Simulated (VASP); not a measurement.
Sr2FeCl:

```
CELL_PARAMETERS angstrom
1.95677 3.38922 0.00000
-1.95677 3.38922 0.00000
0.00000 -2.25948 7.01058
ATOMIC_POSITIONS crystal
Fe 0.50000 0.50000 0.50000
Cl 0.00000 0.00000 0.00000
Sr 0.23080 0.23080 0.69240
Sr 0.76920 0.76920 0.30760
```

| Quantity | Value |
| --- | --- |
| Program | VASP 6.6.1 |
| Task | relaxation of cell and atoms |
| Functional | PBE |
| Potentials or basis | VASP PAW PBE potentials, release 64 (Fe, Cl, Sr_sv) |
| Cutoff | 600 eV |
| k mesh | 5 × 5 × 5 |
| Occupations | fermi-dirac, width 0.1 eV |
| Spin | no spin polarisation |

At the start: pressure 14.5 GPa; volume 23.25 Å³/atom.

Q: Where does the relaxation end?

A: Over 11 steps the energy falls by 438.1 meV/atom and the volume is 28.66 Å³/atom (+23.3 %); space group R-3m (No. 166, to 0.05 Å).

Step by step:
| step | energy change (eV) | largest force (eV/Å) | pressure (GPa) | volume (Å³) |
| --- | --- | --- | --- | --- |
| 1 | 0.0000 | 3.0759 | 14.54 | 92.99 |
| 2 | -1.5698 | 0.6122 | -0.74 | 124.37 |
| 3 | -1.5700 | 0.5989 | -0.80 | 124.64 |
| 4 | -1.6312 | 0.4724 | -0.64 | 122.55 |
| 5 | -1.7242 | 0.1711 | -0.19 | 117.69 |
| 6 | -1.6605 | 0.6024 | 1.52 | 107.93 |
| 7 | -1.7444 | 0.0420 | 0.18 | 114.83 |
| 8 | -1.7449 | 0.0719 | 0.19 | 114.41 |
| 9 | -1.7501 | 0.0623 | -0.09 | 115.22 |
| 10 | -1.7508 | 0.0564 | -0.23 | 115.71 |
| 11 | -1.7523 | 0.0025 | -0.04 | 114.63 |

Final structure:
```xyz
4
Lattice="2.0056 3.4737 0.0000 -2.0056 3.4737 0.0000 0.0000 -2.3158 8.2271" Properties=species:S:1:pos:R:3 pbc="T T T"
Fe    0.0000    2.3158    4.1136
Cl    0.0000    0.0000    0.0000
Sr    0.0000    0.0000    6.0256
Sr    0.0000    4.6317    2.2016
```

Caveat: the k points lie up to 0.37 Å⁻¹ apart in the final cell; the volume moved by over 15 % at a fixed basis, so the end points are rough; an odd number of electrons without spin polarisation forces a metal; a magnetic or distorted state may lie lower; the run has no spin polarisation.

The PBE cell relaxation behind this (4 atoms in its input) needed 4 min on one MPI rank of Intel Xeon 6975P-C (Granite Rapids). Command: `mpirun -np 1 vasp_std > vasp.out`. The host was shared with other jobs, which can slow a run.
